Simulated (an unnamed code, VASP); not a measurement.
**Two plane-wave programs on BAs2**

```xyz
6
Lattice="-3.7151 3.7151 2.1115 3.7151 -3.7151 2.1115 3.7151 3.7151 -2.1115" Properties=species:S:1:pos:R:3 pbc="T T T"
B     0.0000    0.0000    2.9307
B     0.0000    0.0000    1.2924
As    5.6100    0.0000    0.0000
As    1.8203    0.0000    0.0000
As    0.0000    5.6100    0.0000
As    0.0000    1.8203    0.0000
```

Alike in both runs: functional PBE; k mesh 10 × 10 × 10; occupations gaussian, width 0.1 eV; no spin polarisation.

The unnamed code relaxed the structure, and its values are those at the end. VASP's run is a single point on that final structure, the one shown.

|  | VASP | unnamed code |
| --- | --- | --- |
| version | VASP 6.6.1 | unnamed code |
| potentials or method | VASP PAW PBE potentials, release 64 (B, As) | scalar-relativistic, plane waves, PAW |
| plane-wave cutoff (eV) | 520 | 420 |
| valence electrons in the cell | 26 | 66 |

```csv
,VASP,unnamed code,unnamed code less VASP
gap on the k mesh at the Fermi level (eV),none,none,-
pressure (GPa),0.3,0.0,-0.29
rms of the force components (eV/Å),0.042,0.004,-0.0382
```

A gap of «none» marks a metal or a gap that the smearing closes. VASP's potentials hold 26 valence electrons a cell and the unnamed code's 66, so a difference there can come from the potentials and not from the codes.

Time and hardware:

- unnamed code: 234 s of wall time on 1 thread of an Intel Xeon at 2.5 GHz (Skylake/Cascade Lake), started by `dft run input.yaml --threads 1 --pin off --max-ram 2560MiB --backend cpu --events-out ev --progress --plain --runs-dir out`.

Each run was timed once on a host shared with other jobs, which can slow it. The unnamed code's time covers its whole relaxation, of 4 steps. The unnamed code was a development build.
